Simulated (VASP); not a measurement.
# NdPbI4 (F-43m) in VASP: notebook

NdPbI4 is run at these levels: PBE; tasks: single point, relaxation of cell and atoms.

Everything below comes from runs of VASP 6.6.1. Logs are shortened: lines on timing, memory, paths and dates and some standing lists are left out, and cuts for length are marked.

**1. The cell of the first run**

It takes space group F-43m (No. 216, cubic). Conventional cell: a = 9.525 Å, b = 9.525 Å, c = 9.525 Å, α = 90.00°, β = 90.00°, γ = 90.00°. Nd (site symmetry -43m) has 12 I at 3.95 Å and 4 Pb at 4.12 Å within 5.2 Å. Pb (site symmetry -43m) has 12 I at 3.95 Å and 4 Nd at 4.12 Å within 5.2 Å. Within 4.4 Å of I (site symmetry 3m) lie 6 I at 3.34 to 3.40 Å and 3 Nd at 3.95 Å and 3 Pb at 3.95 Å.

The cell was generated, and may not be a known phase.

**2. Single point, PBE**

The input, INCAR:

```
PREC = Accurate
ENCUT = 500
EDIFF = 1E-6
ISMEAR = 0
SIGMA = 0.1
LREAL = F
LASPH = T
NELM = 200
ALGO = Normal
ISIF = 2
LWAVE = F
LCHARG = T
GGA = PE
LELF = T
LVHAR = T
NBANDS = 36
GGA_COMPAT = F
LMAXMIX = 6
```

The input, KPOINTS:

```
regular mesh
0
Gamma
  4 4 4
```

The input, POSCAR:

```
NdPbI4
1.0
    0.0000000000      4.7623876300      4.7623876300
    4.7623876300      0.0000000000      4.7623876300
    4.7623876300      4.7623876300      0.0000000000
Nd Pb I
1 1 4
Direct
    0.7500000000      0.7500000000      0.7500000000
    0.0000000000      0.0000000000      0.0000000000
    0.8715489800      0.3761503400      0.3761503400
    0.3761503400      0.3761503400      0.3761503400
    0.3761503400      0.8715489800      0.3761503400
    0.3761503400      0.3761503400      0.8715489800
```

Potentials or basis: VASP PAW PBE potentials, release 64 (Nd_3, Pb_d, I), 4f in core.

The run is started by

```bash
$ cat potpaw_PBE.64/Nd_3/POTCAR potpaw_PBE.64/Pb_d/POTCAR potpaw_PBE.64/I/POTCAR > POTCAR
$ mpirun -np 1 vasp_std > vasp.out
```

OUTCAR:

```text
PREC = Accurate
   ENCUT = 500
   EDIFF = 1E-6
   ISMEAR = 0
   LREAL = F
   LASPH = T
   NELM = 200
   ISIF = 2
   GGA = PE

 ion  position               nearest neighbor table
   1  0.750  0.750  0.750-
   2  0.000  0.000  0.000-
   3  0.872  0.376  0.376-   4 3.34   5 3.34   6 3.34   4 3.40   6 3.40   5 3.40
   4  0.376  0.376  0.376-   3 3.34   5 3.34   6 3.34   6 3.40   5 3.40   3 3.40
   5  0.376  0.872  0.376-   3 3.34   4 3.34   6 3.34   6 3.40   4 3.40   3 3.40
   6  0.376  0.376  0.872-   3 3.34   4 3.34   5 3.34   4 3.40   5 3.40   3 3.40

  LATTYP: Found a face centered cubic cell.
 ALAT       =     9.5247752600

  Lattice vectors:

 A1 = (   0.0000000000,   4.7623876300,   4.7623876300)
 A2 = (   4.7623876300,   0.0000000000,   4.7623876300)
 A3 = (   4.7623876300,   4.7623876300,   0.0000000000)

Analysis of symmetry for initial positions (statically):
=====================================================================
 Subroutine PRICEL returns:
 Original cell was already a primitive cell.

 Routine SETGRP: Setting up the symmetry group for a
 face centered cubic supercell.

 Subroutine GETGRP returns: Found 24 space group operations
 (whereof 24 operations were pure point group operations)
 out of a pool of 48 trial point group operations.

The static configuration has the point symmetry T_d .

Analysis of symmetry for dynamics (positions and initial velocities):
=====================================================================
 Subroutine PRICEL returns:
 Original cell was already a primitive cell.

 Routine SETGRP: Setting up the symmetry group for a
 face centered cubic supercell.

 Subroutine GETGRP returns: Found 24 space group operations
 (whereof 24 operations were pure point group operations)
 out of a pool of 48 trial point group operations.

The dynamic configuration has the point symmetry T_d .

 Subroutine INISYM returns: Found 24 space group operations
 (whereof 24 operations are pure point group operations),
 and found     1 'primitive' translations

----------------------------------------------------------------------------------------

                                     Primitive cell

  volume of cell :     216.0251

  direct lattice vectors                    reciprocal lattice vectors
     0.000000000  4.762387630  4.762387630    -0.104989354  0.104989354  0.104989354
     4.762387630  0.000000000  4.762387630     0.104989354 -0.104989354  0.104989354
     4.762387630  4.762387630  0.000000000     0.104989354  0.104989354 -0.104989354

  length of vectors
     6.735033176  6.735033176  6.735033176     0.181846895  0.181846895  0.181846895

  position of ions in fractional coordinates (direct lattice)
     0.750000000  0.750000000  0.750000000
     0.000000000  0.000000000  0.000000000
     0.871548980  0.376150340  0.376150340
     0.376150340  0.376150340  0.376150340
     0.376150340  0.871548980  0.376150340
     0.376150340  0.376150340  0.871548980

  ion indices of the primitive-cell ions
   primitive index   ion index
                 1           1
                 2           2
                 3           3
                 4           4
                 5           5
                 6           6

----------------------------------------------------------------------------------------

 KPOINTS: regular mesh

Automatic generation of k-mesh.
 Grid dimensions read from file:
 generate k-points for:    4    4    4

 Generating k-lattice:

  Cartesian coordinates                     Fractional coordinates (reciprocal lattice)
    -0.026247338  0.026247338  0.026247338     0.250000000  0.000000000  0.000000000
     0.026247338 -0.026247338  0.026247338     0.000000000  0.250000000  0.000000000
     0.026247338  0.026247338 -0.026247338     0.000000000  0.000000000  0.250000000

  Length of vectors
     0.045461724  0.045461724  0.045461724

  Shift w.r.t. Gamma in fractional coordinates (k-lattice)
     0.000000000  0.000000000  0.000000000

 Subroutine IBZKPT returns following result:
 ===========================================

 Found      8 irreducible k-points:

 Following reciprocal coordinates:
            Coordinates               Weight
  0.000000  0.000000  0.000000      1.000000
  0.250000  0.000000  0.000000      8.000000
  0.500000  0.000000  0.000000      4.000000
  0.250000  0.250000  0.000000      6.000000
  0.500000  0.250000  0.000000     24.000000
 -0.250000  0.250000  0.000000     12.000000
  0.500000  0.500000  0.000000      3.000000
 -0.250000  0.500000  0.250000      6.000000
   k-points           NKPTS =      8   k-points in BZ     NKDIM =      8   number of bands    NBANDS=     36
   number of dos      NEDOS =    301   number of ions     NIONS =      6
   total plane-waves  NPLWV = 125000
   dimension x,y,z NGX =    50 NGY =   50 NGZ =   50
   dimension x,y,z NGXF=   100 NGYF=  100 NGZF=  100
   ions per type =               1   1   4
   NGX,Y,Z   is equivalent  to a cutoff of  12.34, 12.34, 12.34 a.u.
   NGXF,Y,Z  is equivalent  to a cutoff of  24.68, 24.68, 24.68 a.u.
 SYSTEM =  unknown system
   PREC   = accura    normal or accurate (medium, high low for compatibility)
   ISTART =      0    job   : 0-new  1-cont  2-samecut
   ICHARG =      2    charge: 1-file 2-atom 10-const
   ISPIN  =      1    spin polarized calculation?
   LNONCOLLINEAR =      F non collinear calculations
   LSORBIT =      F    spin-orbit coupling
   LASPH  =      T    aspherical Exc in radial PAW
   ENCUT  =  500.0 eV  36.75 Ry    6.06 a.u.  12.28 12.28 12.28*2*pi/ulx,y,z
   NELM   =    200;   NELMIN=  2; NELMDL= -5     # of ELM steps
   EDIFF  = 0.1E-05   stopping-criterion for ELM
   LREAL  =      F    real-space projection
   EDIFFG = 0.1E-04   stopping-criterion for IOM
   NSW    =      0    number of steps for IOM
   IBRION =     -1    ionic relax: 0-MD 1-quasi-New 2-CG
   NFREE  =      0    steps in history (QN), initial steepest desc. (CG)
   ISIF   =      2    stress and relaxation
   ISYM   =      2    0-nonsym 1-usesym 2-fastsym
   POTIM  = 0.5000    time-step for ionic-motion
   TEBEG  =    0.0;   TEEND  =   0.0 temperature during run
   PSTRESS=    0.0 pullay stress
   NELECT =      53.0000    total number of electrons
   NUPDOWN=      -1.0000    fix difference up-down
   EMIN   =  10.00;   EMAX   =-10.00  energy-range for DOS
   EFERMI =   0.00;   METHOD = LEGACY
   ISMEAR =     0;   SIGMA  =   0.10  broadening in eV -4-tet -1-fermi 0-gaus
   EFERMI_NEDOS =   21; number of points for ismear=-14 and -15
   IALGO  =     38    algorithm
   IMIX   =      4    mixing-type and parameters
     AMIX     =   0.40;   BMIX     =  1.00
     AMIX_MAG =   1.60;   BMIX_MAG =  1.00
  volume/ion in A,a.u.               =      36.00       242.97
  Fermi-wavevector in a.u.,A,eV,Ry     =   1.024862  1.936708 14.290771  1.050342
  Thomas-Fermi vector in A             =   2.158672
   LORBIT       =      0    0 simple, 1 ext, 2 COOP (PROOUT), +10 PAW based schemes
   GGA     = PE    functional components
   LHFCALC =     F    Hartree Fock is set to
   AEXX    =    0.0000 exact exchange contribution
   IVDW    =     0    specifies the selected vdW correction
   LEPSILON=     F    determine dielectric tensor
   LRPA    =     F    only Hartree local field effects (RPA)
 non-spin polarized calculation
 Gauss-broadening in eV      SIGMA  =   0.10
  energy-cutoff  :      500.00
  volume of cell :      216.03
 maximum number of plane-waves:      5577
 NGX is ok and might be reduce to    50
   NGX = 25   NGY = 25   NGZ = 25

 number of electron      53.0000001 magnetization

 Free energy of the ion-electron system (eV)
  ---------------------------------------------------
  ext. energy  EPLUGINS =         0.00000000
  ---------------------------------------------------
  free energy    TOTEN  =       -12.99317766 eV

  energy without entropy =      -12.93495486  energy(sigma->0) =      -12.96406626

 E-fermi :   5.3096     XC(G=0):  -9.1220

 val. band max:        5.3032343673   @ k =   0.5000   0.2500   0.0000
 cond. band min:       5.4005840233   @ k =   0.5000   0.0000   0.0000
 fundamental gap:      0.0973496560
 Fermi energy:         5.3095689732

 k-point     1 :       0.0000    0.0000    0.0000
  band No.  band energies     occupation
      1     -34.7588      2.00000
      2     -15.7151      2.00000
      3     -15.7151      2.00000
      4     -15.7151      2.00000
      5     -11.8078      2.00000
      6     -11.8078      2.00000
[... 28 lines left out ...]
     35       6.9942      0.00000
     36      10.9969      0.00000

 k-point     2 :       0.2500    0.0000    0.0000
  band No.  band energies     occupation
      1     -34.7588      2.00000
      2     -15.7162      2.00000
      3     -15.7152      2.00000
      4     -15.7152      2.00000
      5     -11.8081      2.00000
      6     -11.8077      2.00000
[... 28 lines left out ...]
     35       8.0430      0.00000
     36       9.3209      0.00000

 k-point     3 :       0.5000    0.0000    0.0000
  band No.  band energies     occupation
      1     -34.7588      2.00000
      2     -15.7174      2.00000
      3     -15.7153      2.00000
      4     -15.7153      2.00000
      5     -11.8084      2.00000
      6     -11.8076      2.00000
[... 28 lines left out ...]
     35       7.6507      0.00000
     36      10.2733      0.00000

 k-point     4 :       0.2500    0.2500    0.0000
  band No.  band energies     occupation
      1     -34.7588      2.00000
      2     -15.7162      2.00000
      3     -15.7155      2.00000
      4     -15.7155      2.00000
      5     -11.8083      2.00000
      6     -11.8076      2.00000
[... 28 lines left out ...]
     35       8.0248      0.00000
     36       9.7216      0.00000

 k-point     5 :       0.5000    0.2500    0.0000
  band No.  band energies     occupation
      1     -34.7588      2.00000
      2     -15.7170      2.00000
      3     -15.7158      2.00000
      4     -15.7156      2.00000
      5     -11.8084      2.00000
      6     -11.8076      2.00000
[... 28 lines left out ...]
     35       7.7686      0.00000
     36      10.0879      0.00000

 k-point     6 :      -0.2500    0.2500    0.0000
  band No.  band energies     occupation
      1     -34.7588      2.00000
      2     -15.7168      2.00000
      3     -15.7159      2.00000
      4     -15.7153      2.00000
      5     -11.8082      2.00000
      6     -11.8077      2.00000
[... 28 lines left out ...]
     35       7.9430      0.00000
     36       9.9039      0.00000

 k-point     7 :       0.5000    0.5000    0.0000
  band No.  band energies     occupation
      1     -34.7588      2.00000
      2     -15.7172      2.00000
      3     -15.7158      2.00000
      4     -15.7158      2.00000
      5     -11.8088      2.00000
      6     -11.8074      2.00000
[... 28 lines left out ...]
     35       8.0950      0.00000
     36       9.6150      0.00000

 k-point     8 :      -0.2500    0.5000    0.2500
  band No.  band energies     occupation
      1     -34.7588      2.00000
      2     -15.7168      2.00000
      3     -15.7161      2.00000
      4     -15.7158      2.00000
      5     -11.8084      2.00000
      6     -11.8078      2.00000
[... 28 lines left out ...]
     35       7.5697      0.00000
     36       9.5461      0.00000

------------------------ aborting loop because EDIFF is reached ----------------------------------------

  FORCE on cell =-STRESS in cart. coord.  units (eV):
  Direction    XX          YY          ZZ          XY          YZ          ZX
  --------------------------------------------------------------------------------------
  -------------------------------------------------------------------------------------
  Total        1.5291203      1.5291203      1.5291203      0.0000000      0.0000000     -0.0000000
  in kB       11.3409132     11.3409132     11.3409132      0.0000000      0.0000000     -0.0000000
  external PRESSURE =      11.3409132 kB  Pullay stress =       0.0000000 kB

 VOLUME and BASIS-vectors are now :
 -----------------------------------------------------------------------------
  energy-cutoff  :      500.00
  volume of cell :      216.03
      direct lattice vectors                 reciprocal lattice vectors
     0.000000000  4.762387630  4.762387630    -0.104989354  0.104989354  0.104989354
     4.762387630  0.000000000  4.762387630     0.104989354 -0.104989354  0.104989354
     4.762387630  4.762387630  0.000000000     0.104989354  0.104989354 -0.104989354

 POSITION                                       TOTAL-FORCE (eV/Angst)
 -----------------------------------------------------------------------------------
      7.14358      7.14358      7.14358        -0.000000     -0.000000      0.000000
      0.00000      0.00000      0.00000        -0.000000     -0.000000      0.000000
      3.58275      5.94203      5.94203        -0.131432      0.131432      0.131432
      3.58275      3.58275      3.58275        -0.131432     -0.131432     -0.131432
      5.94203      3.58275      5.94203         0.131432     -0.131432      0.131432
      5.94203      5.94203      3.58275         0.131432      0.131432     -0.131432
 -----------------------------------------------------------------------------------
    total drift:                               -0.000000     -0.000000     -0.000000

  FREE ENERGIE OF THE ION-ELECTRON SYSTEM (eV)
  ---------------------------------------------------
  free  energy   TOTEN  =       -12.9931776598 eV

  energy  without entropy=      -12.9349548566  energy(sigma->0) =      -12.96406626
```

Wall time 55 s (1 thread of Intel Xeon 6975P-C (Granite Rapids), shared host); peak memory 0.37 GiB.

Results:

```yaml
Free_energy: -12.9932 eV
Pressure: 1.1 GPa
Largest_force: 0.228 eV/Å
Band_gap_on_the_k_mesh: zero (an odd number of electrons rules out a gap without spin polarisation)
```

Forces in eV/Å, atoms in the order of the input:
```
Nd   0.000  0.000  0.000
Pb   0.000  0.000  0.000
I   -0.131  0.131  0.131
I   -0.131 -0.131 -0.131
I    0.131 -0.131  0.131
I    0.131  0.131 -0.131
```

Caveat: spin-orbit coupling is left out, which moves the levels of the heavy elements; the 4f electrons are frozen in the core, so they carry no moment and show no levels; an odd number of electrons without spin polarisation forces a metal; a magnetic or distorted state may lie lower; the run has no spin polarisation. Spin polarisation is off, so any magnetic state and its effect on volume and gap are missing.

(Part 1 of 2 ends here.)

The gap in the log of VASP goes by the Fermi energy; the results here count the filled bands.